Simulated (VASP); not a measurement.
# Li2O (I4/mmm) in VASP: further runs

Li2O is run at these levels: PBE; tasks: single point.

Program: VASP 6.6.1. These are calculated values, not measurements. Logs are shortened: lines on timing, memory, paths and dates and some standing lists are left out, and cuts for length are marked.

**1. The cell of the first run**

The structure is tetragonal, space group I4/mmm (No. 139). Conventional cell: a = 3.266 Å, b = 3.266 Å, c = 4.480 Å, α = 90.00°, β = 90.00°, γ = 90.00°. Li (site symmetry -4m2) has 4 O at 1.98 Å and 6 Li at 2.24 to 2.31 Å within 2.6 Å. O (site symmetry 4/mmm) has 8 Li at 1.98 Å within 2.6 Å.

**2. Single point, PBE (strain +0.000 along x and y, -0.030 along z)**

Contents of INCAR:

```
PREC = Accurate ; ENCUT = 750
EDIFF = 1E-6 ; ISMEAR = 0
SIGMA = 0.05 ; LREAL = F
LASPH = T ; NELM = 120
ALGO = Normal ; ISIF = 2
LWAVE = F ; LCHARG = F
GGA = PE ; NBANDS = 13
GGA_COMPAT = F
```

Contents of KPOINTS:

```
Automatic mesh
0
Gamma
  8 8 8
```

Contents of POSCAR:

```
Li2O
1.0
    0.0000000000      2.3095000000      2.2402150000
    2.3095000000      0.0000000000      2.2402150000
    2.3095000000      2.3095000000      0.0000000000
Li O
2 1
Direct
    0.2500000000      0.2500000000      0.2500000000
    0.7500000000      0.7500000000      0.7500000000
    0.0000000000      0.0000000000      0.0000000000
```

Potentials or basis: VASP PAW PBE potentials, release 64 (Li_sv, O).

Started as:

```sh
> cat potpaw_PBE.64/Li_sv/POTCAR potpaw_PBE.64/O/POTCAR > POTCAR
> mpirun -np 1 vasp_std > vasp.out
```

OUTCAR:

```text
PREC = Accurate
   ENCUT = 750
   EDIFF = 1E-6
   ISMEAR = 0
   LREAL = F
   LASPH = T
   NELM = 120
   ISIF = 2
   GGA = PE

 ion  position               nearest neighbor table
   1  0.250  0.250  0.250-   3 1.98   3 1.98   3 1.98   3 1.98   2 2.24   2 2.24   2 2.31   2 2.31
                             2 2.31   2 2.31
   2  0.750  0.750  0.750-   3 1.98   3 1.98   3 1.98   3 1.98   1 2.24   1 2.24   1 2.31   1 2.31
                             1 2.31   1 2.31
   3  0.000  0.000  0.000-   2 1.98   2 1.98   2 1.98   1 1.98   2 1.98   1 1.98   1 1.98   1 1.98

  LATTYP: Found a body centered tetragonal cell.
 ALAT       =     3.2661262223
 C/A-ratio  =     1.3717871555

  Lattice vectors:

 A1 = (   0.0000000000,  -2.3095000000,  -2.2402150000)
 A2 = (   0.0000000000,   2.3095000000,  -2.2402150000)
 A3 = (   2.3095000000,   0.0000000000,   2.2402150000)

Analysis of symmetry for initial positions (statically):
=====================================================================
 Subroutine PRICEL returns:
 Original cell was already a primitive cell.

 Routine SETGRP: Setting up the symmetry group for a
 body centered tetragonal supercell.

 Subroutine GETGRP returns: Found 16 space group operations
 (whereof 16 operations were pure point group operations)
 out of a pool of 16 trial point group operations.

The static configuration has the point symmetry D_4h.

Analysis of symmetry for dynamics (positions and initial velocities):
=====================================================================
 Subroutine PRICEL returns:
 Original cell was already a primitive cell.

 Routine SETGRP: Setting up the symmetry group for a
 body centered tetragonal supercell.

 Subroutine GETGRP returns: Found 16 space group operations
 (whereof 16 operations were pure point group operations)
 out of a pool of 16 trial point group operations.

The dynamic configuration has the point symmetry D_4h.

 Subroutine INISYM returns: Found 16 space group operations
 (whereof 16 operations are pure point group operations),
 and found     1 'primitive' translations

----------------------------------------------------------------------------------------

                                     Primitive cell

  volume of cell :      23.8977

  direct lattice vectors                    reciprocal lattice vectors
     0.000000000  2.309500000  2.240215000    -0.216497077  0.216497077  0.223192863
     2.309500000  0.000000000  2.240215000     0.216497077 -0.216497077  0.223192863
     2.309500000  2.309500000  0.000000000     0.216497077  0.216497077 -0.223192863

  length of vectors
     3.217507342  3.217507342  3.266126222     0.378889196  0.378889196  0.378889196

  position of ions in fractional coordinates (direct lattice)
     0.250000000  0.250000000  0.250000000
     0.750000000  0.750000000  0.750000000
     0.000000000  0.000000000  0.000000000

  ion indices of the primitive-cell ions
   primitive index   ion index
                 1           1
                 2           2
                 3           3

----------------------------------------------------------------------------------------

 KPOINTS: Automatic mesh

Automatic generation of k-mesh.
 Grid dimensions read from file:
 generate k-points for:    8    8    8

 Generating k-lattice:

  Cartesian coordinates                     Fractional coordinates (reciprocal lattice)
    -0.027062135  0.027062135  0.027899108     0.125000000  0.000000000  0.000000000
     0.027062135 -0.027062135  0.027899108     0.000000000  0.125000000  0.000000000
     0.027062135  0.027062135 -0.027899108     0.000000000  0.000000000  0.125000000

  Length of vectors
     0.047361150  0.047361150  0.047361150

  Shift w.r.t. Gamma in fractional coordinates (k-lattice)
     0.000000000  0.000000000  0.000000000

 Subroutine IBZKPT returns following result:
 ===========================================

 Found     59 irreducible k-points:

 Following reciprocal coordinates:
            Coordinates               Weight
  0.000000  0.000000  0.000000      1.000000
  0.125000  0.000000  0.000000      8.000000
  0.250000  0.000000  0.000000      8.000000
  0.375000 -0.000000  0.000000      8.000000
  0.500000  0.000000  0.000000      4.000000
  0.125000  0.125000  0.000000      2.000000
[... 16 lines left out ...]
  0.250000  0.000000  0.125000     16.000000
  0.375000 -0.000000  0.125000     16.000000
 [... further k-points ...]
   k-points           NKPTS =     59   k-points in BZ     NKDIM =     59   number of bands    NBANDS=     13
   number of dos      NEDOS =    301   number of ions     NIONS =      3
   total plane-waves  NPLWV =  27000
   dimension x,y,z NGX =    30 NGY =   30 NGZ =   30
   dimension x,y,z NGXF=    60 NGYF=   60 NGZF=   60
   ions per type =               2   1
   NGX,Y,Z   is equivalent  to a cutoff of  15.50, 15.50, 15.27 a.u.
   NGXF,Y,Z  is equivalent  to a cutoff of  31.00, 31.00, 30.54 a.u.
 SYSTEM =  unknown system
   PREC   = accura    normal or accurate (medium, high low for compatibility)
   ISTART =      0    job   : 0-new  1-cont  2-samecut
   ICHARG =      2    charge: 1-file 2-atom 10-const
   ISPIN  =      1    spin polarized calculation?
   LNONCOLLINEAR =      F non collinear calculations
   LSORBIT =      F    spin-orbit coupling
   LASPH  =      T    aspherical Exc in radial PAW
   ENCUT  =  750.0 eV  55.12 Ry    7.42 a.u.   7.18  7.18  7.29*2*pi/ulx,y,z
   NELM   =    120;   NELMIN=  2; NELMDL= -5     # of ELM steps
   EDIFF  = 0.1E-05   stopping-criterion for ELM
   LREAL  =      F    real-space projection
   EDIFFG = 0.1E-04   stopping-criterion for IOM
   NSW    =      0    number of steps for IOM
   IBRION =     -1    ionic relax: 0-MD 1-quasi-New 2-CG
   NFREE  =      0    steps in history (QN), initial steepest desc. (CG)
   ISIF   =      2    stress and relaxation
   ISYM   =      2    0-nonsym 1-usesym 2-fastsym
   POTIM  = 0.5000    time-step for ionic-motion
   TEBEG  =    0.0;   TEEND  =   0.0 temperature during run
   PSTRESS=    0.0 pullay stress
   NELECT =      12.0000    total number of electrons
   NUPDOWN=      -1.0000    fix difference up-down
   EMIN   =  10.00;   EMAX   =-10.00  energy-range for DOS
   EFERMI =   0.00;   METHOD = LEGACY
   ISMEAR =     0;   SIGMA  =   0.05  broadening in eV -4-tet -1-fermi 0-gaus
   EFERMI_NEDOS =   21; number of points for ismear=-14 and -15
   IALGO  =     38    algorithm
   IMIX   =      4    mixing-type and parameters
     AMIX     =   0.40;   BMIX     =  1.00
     AMIX_MAG =   1.60;   BMIX_MAG =  1.00
  volume/ion in A,a.u.               =       7.97        53.76
  Fermi-wavevector in a.u.,A,eV,Ry     =   1.301218  2.458945 23.036950  1.693168
  Thomas-Fermi vector in A             =   2.432366
   LORBIT       =      0    0 simple, 1 ext, 2 COOP (PROOUT), +10 PAW based schemes
   GGA     = PE    functional components
   LHFCALC =     F    Hartree Fock is set to
   AEXX    =    0.0000 exact exchange contribution
   IVDW    =     0    specifies the selected vdW correction
   LEPSILON=     F    determine dielectric tensor
   LRPA    =     F    only Hartree local field effects (RPA)
 non-spin polarized calculation
 Gauss-broadening in eV      SIGMA  =   0.05
  energy-cutoff  :      750.00
  volume of cell :       23.90
 maximum number of plane-waves:      1128
 NGX is ok and might be reduce to    30
   NGX = 15   NGY = 15   NGZ = 15

 number of electron      12.0000005 magnetization

 Free energy of the ion-electron system (eV)
  ---------------------------------------------------
  ext. energy  EPLUGINS =         0.00000000
  ---------------------------------------------------
  free energy    TOTEN  =       -14.33930735 eV

  energy without entropy =      -14.33930735  energy(sigma->0) =      -14.33930735

 E-fermi :   1.8543     XC(G=0):  -9.8831

 val. band max:        1.5604755985   @ k =   0.0000   0.0000   0.0000
 cond. band min:       6.4795352897   @ k =   0.5000   0.5000   0.0000
 fundamental gap:      4.9190596911
 Fermi energy:         1.8543031737

 k-point     1 :       0.0000    0.0000    0.0000
  band No.  band energies     occupation
      1     -41.4347      2.00000
      2     -41.0691      2.00000
      3     -13.9989      2.00000
      4       1.4715      2.00000
      5       1.4715      2.00000
      6       1.5605      2.00000
      7       6.9980      0.00000
      8      13.4297      0.00000
      9      13.7170      0.00000
     10      13.7170      0.00000
     11      20.4838      0.00000
     12      20.4838      0.00000
     13      21.5469      0.00000

 k-point     2 :       0.1250    0.0000    0.0000
  band No.  band energies     occupation
      1     -41.4184      2.00000
      2     -41.0810      2.00000
      3     -13.9681      2.00000
      4       0.9773      2.00000
      5       1.3888      2.00000
      6       1.4651      2.00000
      7       7.4138      0.00000
      8      13.5437      0.00000
      9      13.8839      0.00000
     10      13.9078      0.00000
     11      19.1376      0.00000
     12      19.6708      0.00000
     13      21.4633      0.00000

 k-point     3 :       0.2500    0.0000    0.0000
  band No.  band energies     occupation
      1     -41.3734      2.00000
      2     -41.1156      2.00000
      3     -13.8895      2.00000
      4      -0.0899      2.00000
      5       1.2013      2.00000
      6       1.3113      2.00000
      7       8.4130      0.00000
      8      13.4018      0.00000
      9      14.0406      0.00000
     10      14.2184      0.00000
     11      18.4536      0.00000
     12      18.7118      0.00000
     13      22.7367      0.00000

 k-point     4 :       0.3750   -0.0000    0.0000
  band No.  band energies     occupation
      1     -41.3089      2.00000
      2     -41.1696      2.00000
      3     -13.8046      2.00000
      4      -0.9986      2.00000
      5       1.0284      2.00000
      6       1.1720      2.00000
      7       9.7308      0.00000
      8      12.6283      0.00000
      9      13.7249      0.00000
     10      14.1306      0.00000
     11      19.1073      0.00000
     12      19.1510      0.00000
     13      24.1661      0.00000

 k-point     5 :       0.5000    0.0000    0.0000
  band No.  band energies     occupation
      1     -41.2377      2.00000
      2     -41.2364      2.00000
      3     -13.7674      2.00000
      4      -1.3446      2.00000
      5       0.9604      2.00000
      6       1.1176      2.00000
      7      10.9199      0.00000
      8      11.5962      0.00000
      9      13.5247      0.00000
     10      13.9795      0.00000
     11      19.6396      0.00000
     12      19.7463      0.00000
     13      24.8418      0.00000
[... 257 lines left out ...]
 k-point    22 :       0.1250    0.0000    0.1250
  band No.  band energies     occupation
      1     -41.4153      2.00000
      2     -41.0828      2.00000
      3     -13.9611      2.00000
      4       1.0798      2.00000
      5       1.2490      2.00000
      6       1.3215      2.00000
      7       7.4487      0.00000
      8      13.5704      0.00000
      9      13.9594      0.00000
     10      14.1658      0.00000
     11      17.4300      0.00000
     12      21.5085      0.00000
     13      22.5053      0.00000

 k-point    23 :       0.2500    0.0000    0.1250
  band No.  band energies     occupation
      1     -41.3831      2.00000
      2     -41.1065      2.00000
      3     -13.9018      2.00000
      4       0.2818      2.00000
      5       1.0556      2.00000
      6       1.2002      2.00000
      7       8.0332      0.00000
      8      13.5808      0.00000
      9      14.1127      0.00000
     10      14.7538      0.00000
     11      16.5433      0.00000
     12      21.2291      0.00000
     13      23.0982      0.00000

 k-point    24 :       0.3750   -0.0000    0.1250
  band No.  band energies     occupation
      1     -41.3288      2.00000
      2     -41.1502      2.00000
      3     -13.8193      2.00000
      4      -0.6564      2.00000
      5       0.8991      2.00000
      6       1.0330      2.00000
      7       9.0066      0.00000
      8      12.9333      0.00000
      9      14.1026      0.00000
     10      14.8506      0.00000
     11      17.4178      0.00000
     12      20.7712      0.00000
     13      24.0088      0.00000

 [... further k-points ...]

------------------------ aborting loop because EDIFF is reached ----------------------------------------

  FORCE on cell =-STRESS in cart. coord.  units (eV):
  Direction    XX          YY          ZZ          XY          YZ          ZX
  --------------------------------------------------------------------------------------
  -------------------------------------------------------------------------------------
  Total        0.1179527      0.1179527      0.9632770      0.0000000      0.0000000     -0.0000000
  in kB        7.9079336      7.9079336     64.5812018      0.0000000      0.0000000     -0.0000000
  external PRESSURE =      26.7990230 kB  Pullay stress =       0.0000000 kB

 VOLUME and BASIS-vectors are now :
 -----------------------------------------------------------------------------
  energy-cutoff  :      750.00
  volume of cell :       23.90
      direct lattice vectors                 reciprocal lattice vectors
     0.000000000  2.309500000  2.240215000    -0.216497077  0.216497077  0.223192863
     2.309500000  0.000000000  2.240215000     0.216497077 -0.216497077  0.223192863
     2.309500000  2.309500000  0.000000000     0.216497077  0.216497077 -0.223192863

 POSITION                                       TOTAL-FORCE (eV/Angst)
 -----------------------------------------------------------------------------------
      1.15475      1.15475      1.12011        -0.000000     -0.000000      0.000000
      3.46425      3.46425      3.36032         0.000000      0.000000     -0.000000
      0.00000      0.00000      0.00000        -0.000000     -0.000000     -0.000000
 -----------------------------------------------------------------------------------
    total drift:                                0.000000     -0.000000      0.000000

  FREE ENERGIE OF THE ION-ELECTRON SYSTEM (eV)
  ---------------------------------------------------
  free  energy   TOTEN  =       -14.3393073450 eV

  energy  without entropy=      -14.3393073450  energy(sigma->0) =      -14.33930735
```

Wall time 22 s (1 thread of Intel Xeon Platinum 8375C at 2.90GHz (Ice Lake), shared host); peak memory 0.17 GiB.

What came out:

```yaml
Free_energy: -14.3393 eV
Pressure: 2.7 GPa
Band_gap_on_the_k_mesh: 4.92 eV, indirect (least direct gap 5.44 eV)
```

Stress tensor (GPa, compression positive):
```
0.79 0.00 0.00
0.00 0.79 0.00
0.00 0.00 6.46
```

Levels at points of the mesh, in eV from the valence-band top:
```
           k point  band 3  band 4  band 5  band 6  band 7  band 8  band 9  band 10
(0.00, 0.00, 0.00)  -15.56   -0.09   -0.09    0.00    5.44   11.87   12.16    12.16
(0.50, 0.00, 0.00)  -15.33   -2.91   -0.60   -0.44    9.36   10.04   11.96    12.42
(0.50, 0.50, 0.00)  -15.25   -1.63   -1.60   -1.60    4.92   13.68   13.68    15.42
(0.50, 0.00, 0.50)  -15.30   -1.72   -1.44   -1.43    5.01   13.48   14.15    14.88
```

Caveat: the cell differs from its parent crystal (strain +0.000 along x and y, -0.030 along z). A k mesh can miss the band edges.

(Continued in part 2 of 2.)
